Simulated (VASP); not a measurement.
# RuS2 (P-3m1) in VASP: single point with PBE

Aim: the single point of RuS2 with PBE.

Program: VASP 6.6.1. These are calculated values, not measurements. Logs are shortened: lines on timing, memory, paths and dates and some standing lists are left out, and cuts for length are marked.

### 1 The cell of the first run

Symmetry: P-3m1, No. 164, trigonal system. The conventional cell has a = 3.436 Å, b = 3.436 Å, c = 5.159 Å, α = 90.00°, β = 90.00°, γ = 120.00°. Ru (site symmetry -3m) has 6 S at 2.38 Å within 3.1 Å. Within 3.3 Å of S (site symmetry 3m) lie 3 Ru at 2.38 Å and 6 S at 3.22 to 3.29 Å.

### 2 Single point, PBE, collinear spin, ferromagnetic start

Input file POSCAR:

```
RuS2
1.0
    3.4363295606      0.0000000000      0.0000000000
   -1.7181647803      2.9759486953      0.0000000000
    0.0000000000      0.0000000000      5.1593450393
Ru S
1 2
Direct
    0.0000000000      0.0000000000      0.0000000000
    0.3333333333      0.6666666667      0.2537758778
    0.6666666667      0.3333333333      0.7462241222
```

Input file INCAR.step1:

```
ALGO = Normal
EDIFF = 1E-6
ENCUT = 400
GGA = PE
GGA_COMPAT = F
ISIF = 2
ISMEAR = 0
ISPIN = 2
LASPH = T
LCHARG = T
LMAXMIX = 4
LORBIT = 11
LREAL = F
LWAVE = F
MAGMOM = 0.58 0 0
NBANDS = 24
NEDOS = 2001
NELM = 200
PREC = Accurate
SIGMA = 0.05
```

Input file KPOINTS.step1:

```
k-points
0
Gamma
  12 12 8
```

Input file INCAR.step2:

```
ALGO = Normal
EDIFF = 1E-6
ENCUT = 400
GGA = PE
GGA_COMPAT = F
ICHARG = 11
ISIF = 2
ISMEAR = -5
ISPIN = 2
LASPH = T
LCHARG = F
LMAXMIX = 4
LORBIT = 11
LREAL = F
LWAVE = F
MAGMOM = 0.58 0 0
NBANDS = 24
NEDOS = 1001
NELM = 200
PREC = Accurate
SIGMA = 0.05
```

Input file KPOINTS.step2:

```
k-points
0
Gamma
  18 18 12
```

Potentials or basis: VASP PAW PBE potentials, release 64 (Ru_pv, S).

Launch:

```bash
> cat potpaw_PBE.64/Ru_pv/POTCAR potpaw_PBE.64/S/POTCAR > POTCAR
> cp INCAR.step1 INCAR
> cp KPOINTS.step1 KPOINTS
> mpirun -np 1 vasp_std > vasp.out
> cp INCAR.step2 INCAR
> cp KPOINTS.step2 KPOINTS
> mpirun -np 1 vasp_std > vasp.out
```

OUTCAR:

```text
EDIFF = 1E-6
   ENCUT = 400
   GGA = PE
   ICHARG = 11
   ISIF = 2
   ISMEAR = -5
   ISPIN = 2
   LASPH = T
   LORBIT = 11
   LREAL = F
   NELM = 200
   PREC = Accurate

 ion  position               nearest neighbor table
   1  0.000  0.000  0.000-   2 2.38   3 2.38   3 2.38   2 2.38   3 2.38   2 2.38
   2  0.333  0.667  0.254-   1 2.38   1 2.38   1 2.38
   3  0.667  0.333  0.746-   1 2.38   1 2.38   1 2.38

  LATTYP: Found a hexagonal cell.
 ALAT       =     3.4363295606
 C/A-ratio  =     1.5014115929

  Lattice vectors:

 A1 = (   3.4363295606,   0.0000000000,   0.0000000000)
 A2 = (  -1.7181647803,   2.9759486953,   0.0000000000)
 A3 = (   0.0000000000,   0.0000000000,   5.1593450393)

Analysis of symmetry for initial positions (statically):
=====================================================================
 Subroutine PRICEL returns:
 Original cell was already a primitive cell.

 Routine SETGRP: Setting up the symmetry group for a
 hexagonal supercell.

 Subroutine GETGRP returns: Found 12 space group operations
 (whereof 12 operations were pure point group operations)
 out of a pool of 24 trial point group operations.

The static configuration has the point symmetry D_3d.

Analysis of symmetry for dynamics (positions and initial velocities):
=====================================================================
 Subroutine PRICEL returns:
 Original cell was already a primitive cell.

 Routine SETGRP: Setting up the symmetry group for a
 hexagonal supercell.

 Subroutine GETGRP returns: Found 12 space group operations
 (whereof 12 operations were pure point group operations)
 out of a pool of 24 trial point group operations.

The dynamic configuration has the point symmetry D_3d.

Analysis of structural, dynamic, and magnetic symmetry:
=====================================================================
 Subroutine PRICEL returns:
 Original cell was already a primitive cell.

 Routine SETGRP: Setting up the symmetry group for a
 hexagonal supercell.

 Subroutine GETGRP returns: Found 12 space group operations
 (whereof 12 operations were pure point group operations)
 out of a pool of 24 trial point group operations.

The overall configuration has the point symmetry D_3d.

 Subroutine INISYM returns: Found 12 space group operations
 (whereof 12 operations are pure point group operations),
 and found     1 'primitive' translations

----------------------------------------------------------------------------------------

                                     Primitive cell

  volume of cell :      52.7612

  direct lattice vectors                    reciprocal lattice vectors
     3.436329561  0.000000000  0.000000000     0.291008177  0.168013649  0.000000000
    -1.718164780  2.975948695  0.000000000     0.000000000  0.336027298  0.000000000
     0.000000000  0.000000000  5.159345039     0.000000000  0.000000000  0.193823052

  length of vectors
     3.436329561  3.436329561  5.159345039     0.336027298  0.336027298  0.193823052

  position of ions in fractional coordinates (direct lattice)
     0.000000000  0.000000000  0.000000000
     0.333333333  0.666666667  0.253775878
     0.666666667  0.333333333  0.746224122

  ion indices of the primitive-cell ions
   primitive index   ion index
                 1           1
                 2           2
                 3           3

----------------------------------------------------------------------------------------

 KPOINTS: k-points

Automatic generation of k-mesh.
 Grid dimensions read from file:
 generate k-points for:   18   18   12

 Generating k-lattice:

  Cartesian coordinates                     Fractional coordinates (reciprocal lattice)
     0.016167121  0.009334092  0.000000000     0.055555556 -0.000000000  0.000000000
     0.000000000  0.018668183  0.000000000     0.000000000  0.055555556  0.000000000
     0.000000000  0.000000000  0.016151921     0.000000000  0.000000000  0.083333333

  Length of vectors
     0.018668183  0.018668183  0.016151921

  Shift w.r.t. Gamma in fractional coordinates (k-lattice)
     0.000000000  0.000000000  0.000000000

 TETIRR: Found   5714 inequivalent tetrahedra from    23328

 Subroutine IBZKPT returns following result:
 ===========================================

 Found    394 irreducible k-points:

 Following reciprocal coordinates:
            Coordinates               Weight
  0.000000  0.000000  0.000000      1.000000
  0.055556  0.000000  0.000000      6.000000
  0.111111  0.000000  0.000000      6.000000
  0.166667  0.000000  0.000000      6.000000
  0.222222 -0.000000  0.000000      6.000000
  0.277778  0.000000  0.000000      6.000000
[... 16 lines left out ...]
  0.333333  0.111111  0.000000     12.000000
  0.388889  0.111111  0.000000     12.000000
 [... further k-points ...]
   k-points           NKPTS =    394   k-points in BZ     NKDIM =    394   number of bands    NBANDS=     24
   number of dos      NEDOS =   1001   number of ions     NIONS =      3
   total plane-waves  NPLWV =  20736
   dimension x,y,z NGX =    24 NGY =   24 NGZ =   36
   dimension x,y,z NGXF=    48 NGYF=   48 NGZF=   72
   ions per type =               1   2
   NGX,Y,Z   is equivalent  to a cutoff of  11.61, 11.61, 11.60 a.u.
   NGXF,Y,Z  is equivalent  to a cutoff of  23.22, 23.22, 23.20 a.u.
 SYSTEM =  unknown system
   PREC   = accura    normal or accurate (medium, high low for compatibility)
   ISTART =      0    job   : 0-new  1-cont  2-samecut
   ICHARG =     11    charge: 1-file 2-atom 10-const
   ISPIN  =      2    spin polarized calculation?
   LNONCOLLINEAR =      F non collinear calculations
   LSORBIT =      F    spin-orbit coupling
   LASPH  =      T    aspherical Exc in radial PAW
   ENCUT  =  400.0 eV  29.40 Ry    5.42 a.u.   5.60  5.60  8.41*2*pi/ulx,y,z
   NELM   =    200;   NELMIN=  2; NELMDL=  0     # of ELM steps
   EDIFF  = 0.1E-05   stopping-criterion for ELM
   LREAL  =      F    real-space projection
   EDIFFG = 0.1E-04   stopping-criterion for IOM
   NSW    =      0    number of steps for IOM
   IBRION =     -1    ionic relax: 0-MD 1-quasi-New 2-CG
   NFREE  =      0    steps in history (QN), initial steepest desc. (CG)
   ISIF   =      2    stress and relaxation
   ISYM   =      2    0-nonsym 1-usesym 2-fastsym
   POTIM  = 0.5000    time-step for ionic-motion
   TEBEG  =    0.0;   TEEND  =   0.0 temperature during run
   PSTRESS=    0.0 pullay stress
   NELECT =      26.0000    total number of electrons
   NUPDOWN=      -1.0000    fix difference up-down
   EMIN   =  10.00;   EMAX   =-10.00  energy-range for DOS
   EFERMI =   0.00;   METHOD = LEGACY
   ISMEAR =    -5;   SIGMA  =   0.05  broadening in eV -4-tet -1-fermi 0-gaus
   EFERMI_NEDOS =   21; number of points for ismear=-14 and -15
   IALGO  =     38    algorithm
   IMIX   =      4    mixing-type and parameters
     AMIX     =   0.40;   BMIX     =  1.00
     AMIX_MAG =   1.60;   BMIX_MAG =  1.00
  volume/ion in A,a.u.               =      17.59       118.68
  Fermi-wavevector in a.u.,A,eV,Ry     =   1.293087  2.443580 22.749940  1.672073
  Thomas-Fermi vector in A             =   2.424754
   LORBIT       =     11    0 simple, 1 ext, 2 COOP (PROOUT), +10 PAW based schemes
   GGA     = PE    functional components
   LHFCALC =     F    Hartree Fock is set to
   AEXX    =    0.0000 exact exchange contribution
   IVDW    =     0    specifies the selected vdW correction
   LEPSILON=     F    determine dielectric tensor
   LRPA    =     F    only Hartree local field effects (RPA)
 spin polarized calculation
 Fermi weights with tetrahedron method with Bloechl corrections
  energy-cutoff  :      400.00
  volume of cell :       52.76
 maximum number of plane-waves:      1000
 NGX is ok and might be reduce to    24

 number of electron      26.0000001 magnetization       0.8344588

 Free energy of the ion-electron system (eV)
  ---------------------------------------------------
  ext. energy  EPLUGINS =         0.00000000
  ---------------------------------------------------
  free energy    TOTEN  =       -18.00016705 eV

  energy without entropy =      -18.00016705  energy(sigma->0) =      -18.00016705

 E-fermi :   6.7637     XC(G=0): -10.9018

 val. band max:        6.8416338659   @ k =   0.3333   0.3333   0.0000
 cond. band min:       6.7416294574   @ k =   0.1667   0.0000   0.0000
 fundamental gap:     -0.1000044085
 Fermi energy:         6.7637139900

 spin component 1

 k-point     1 :       0.0000    0.0000    0.0000
  band No.  band energies     occupation
      1     -36.2235      1.00000
      2     -36.2141      1.00000
      3     -36.2141      1.00000
      4      -7.8465      1.00000
      5      -5.4124      1.00000
      6       0.3512      1.00000
[... 16 lines left out ...]
     23      20.2942      0.00000
     24      20.2946      0.00000

 k-point     2 :       0.0556    0.0000    0.0000
  band No.  band energies     occupation
      1     -36.2231      1.00000
      2     -36.2164      1.00000
      3     -36.2146      1.00000
      4      -7.8078      1.00000
      5      -5.4208      1.00000
      6       0.3992      1.00000
[... 16 lines left out ...]
     23      19.8631      0.00000
     24      20.1207      0.00000

 k-point     3 :       0.1111    0.0000    0.0000
  band No.  band energies     occupation
      1     -36.2229      1.00000
      2     -36.2221      1.00000
      3     -36.2162      1.00000
      4      -7.6937      1.00000
      5      -5.4453      1.00000
      6       0.5407      1.00000
[... 16 lines left out ...]
     23      19.1082      0.00000
     24      19.3556      0.00000
[... 514 lines left out ...]
 k-point    23 :       0.3333    0.1111    0.0000
  band No.  band energies     occupation
      1     -36.2759      1.00000
      2     -36.2343      1.00000
      3     -36.2132      1.00000
      4      -6.3361      1.00000
      5      -5.7305      1.00000
      6       1.1004      1.00000
[... 16 lines left out ...]
     23      18.3946      0.00000
     24      19.4358      0.00000

 k-point    24 :       0.3889    0.1111    0.0000
  band No.  band energies     occupation
      1     -36.2812      1.00000
      2     -36.2362      1.00000
      3     -36.2123      1.00000
      4      -6.1084      1.00000
      5      -5.8085      1.00000
      6       0.7919      1.00000
[... 16 lines left out ...]
     23      18.6156      0.00000
     24      19.1875      0.00000

 [... further k-points ...]

 spin component 2

 k-point     1 :       0.0000    0.0000    0.0000
  band No.  band energies     occupation
      1     -35.8075      1.00000
      2     -35.7403      1.00000
      3     -35.7403      1.00000
      4      -7.7444      1.00000
      5      -5.3079      1.00000
      6       0.5040      1.00000
[... 16 lines left out ...]
     23      20.4532      0.00000
     24      20.4534      0.00000

 k-point     2 :       0.0556    0.0000    0.0000
  band No.  band energies     occupation
      1     -35.8070      1.00000
      2     -35.7426      1.00000
      3     -35.7408      1.00000
      4      -7.7057      1.00000
      5      -5.3159      1.00000
      6       0.5519      1.00000
[... 16 lines left out ...]
     23      20.0076      0.00000
     24      20.2383      0.00000

 k-point     3 :       0.1111    0.0000    0.0000
  band No.  band energies     occupation
      1     -35.8061      1.00000
      2     -35.7492      1.00000
      3     -35.7424      1.00000
      4      -7.5917      1.00000
      5      -5.3392      1.00000
      6       0.6932      1.00000
[... 16 lines left out ...]
     23      19.2476      0.00000
     24      19.4893      0.00000
[... 514 lines left out ...]
 k-point    23 :       0.3333    0.1111    0.0000
  band No.  band energies     occupation
      1     -35.8035      1.00000
      2     -35.7967      1.00000
      3     -35.7608      1.00000
      4      -6.2320      1.00000
      5      -5.6192      1.00000
      6       1.2719      1.00000
[... 16 lines left out ...]
     23      18.5224      0.00000
     24      19.5307      0.00000

 k-point    24 :       0.3889    0.1111    0.0000
  band No.  band energies     occupation
      1     -35.8088      1.00000
      2     -35.7958      1.00000
      3     -35.7628      1.00000
      4      -6.0014      1.00000
      5      -5.6997      1.00000
      6       0.9556      1.00000
[... 16 lines left out ...]
     23      18.7410      0.00000
     24      19.2830      0.00000

 [... further k-points ...]

------------------------ aborting loop because EDIFF is reached ----------------------------------------

  FORCE on cell =-STRESS in cart. coord.  units (eV):
  Direction    XX          YY          ZZ          XY          YZ          ZX
  --------------------------------------------------------------------------------------
  -------------------------------------------------------------------------------------
  Total       -0.1301177     -0.1301177     -0.0642258      0.0000000      0.0000000      0.0000000
  in kB       -3.9512291     -3.9512291     -1.9503183      0.0000000      0.0000000      0.0000000
  external PRESSURE =      -3.2842589 kB  Pullay stress =       0.0000000 kB

 VOLUME and BASIS-vectors are now :
 -----------------------------------------------------------------------------
  energy-cutoff  :      400.00
  volume of cell :       52.76
      direct lattice vectors                 reciprocal lattice vectors
     3.436329561  0.000000000  0.000000000     0.291008177  0.168013649  0.000000000
    -1.718164780  2.975948695  0.000000000     0.000000000  0.336027298  0.000000000
     0.000000000  0.000000000  5.159345039     0.000000000  0.000000000  0.193823052

 POSITION                                       TOTAL-FORCE (eV/Angst)
 -----------------------------------------------------------------------------------
      0.00000      0.00000      0.00000        -0.000000      0.000000      0.000000
     -0.00000      1.98397      1.30932         0.000000      0.000000     -0.031916
      1.71816      0.99198      3.85003        -0.000000      0.000000      0.031916
 -----------------------------------------------------------------------------------
    total drift:                               -0.000000      0.000000      0.000000

  FREE ENERGIE OF THE ION-ELECTRON SYSTEM (eV)
  ---------------------------------------------------
  free  energy   TOTEN  =       -18.0001670460 eV

  energy  without entropy=      -18.0001670460  energy(sigma->0) =      -18.00016705

 total charge

# of ion       s       p       d       tot
------------------------------------------
    1        0.339   6.280   5.977  12.596
    2        1.362   2.279   0.000   3.642
    3        1.362   2.279   0.000   3.642
--------------------------------------------------
tot          3.064  10.838   5.977  19.879

 magnetization (x)

# of ion       s       p       d       tot
------------------------------------------
    1        0.011   0.015   0.576   0.602
    2        0.003   0.063   0.000   0.066
    3        0.003   0.063   0.000   0.066
--------------------------------------------------
tot          0.016   0.142   0.576   0.734
```

Run time: 2.9 min. Hardware: 1 thread of Intel Xeon 6975P-C (Granite Rapids), shared host; peak memory 0.57 GiB.

Results:

```yaml
Net_moment: 0.83 μB per cell
Site_moments: Ru +0.60; S +0.07 μB
Valence_electrons_inside_the_program's_atomic_spheres: Ru 12.60; S 3.64
```

Levels at points of the mesh, in eV from the Fermi level:
Spin up:
```tsv
k point	band 10	band 11	band 12	band 13	band 14	band 15	band 16	band 17
(0.00, 0.00, 0.00)	-1.95	-0.71	-0.43	-0.43	0.29	2.77	2.77	5.45
(0.50, 0.00, 0.00)	-3.20	-2.39	-1.41	-0.99	-0.38	2.76	3.45	7.01
(0.00, 0.00, 0.50)	-1.98	-1.98	-0.76	-0.76	0.27	3.43	3.43	6.43
(0.50, 0.00, 0.50)	-1.85	-1.81	-1.14	-1.00	-0.49	2.47	3.62	5.67
```
Spin down:
| k point | band 9 | band 10 | band 11 | band 12 | band 13 | band 14 | band 15 | band 16 | band 17 | band 18 |
| --- | --- | --- | --- | --- | --- | --- | --- | --- | --- | --- |
| (0.00, 0.00, 0.00) | -1.50 | -1.50 | -0.33 | -0.30 | -0.30 | 0.35 | 2.98 | 2.98 | 5.50 | 7.21 |
| (0.50, 0.00, 0.00) | -3.66 | -3.13 | -2.27 | -1.09 | -0.43 | 0.11 | 2.97 | 3.65 | 7.10 | 7.43 |
| (0.00, 0.00, 0.50) | -2.65 | -1.53 | -1.53 | -0.64 | -0.64 | 0.57 | 3.64 | 3.64 | 6.49 | 8.55 |
| (0.50, 0.00, 0.50) | -3.65 | -1.69 | -1.49 | -1.06 | -0.45 | 0.02 | 2.67 | 3.83 | 5.74 | 6.91 |

Caveat: an empty level that is flat over the whole mesh can mark a ghost state of the potentials, or a narrow d or f band.
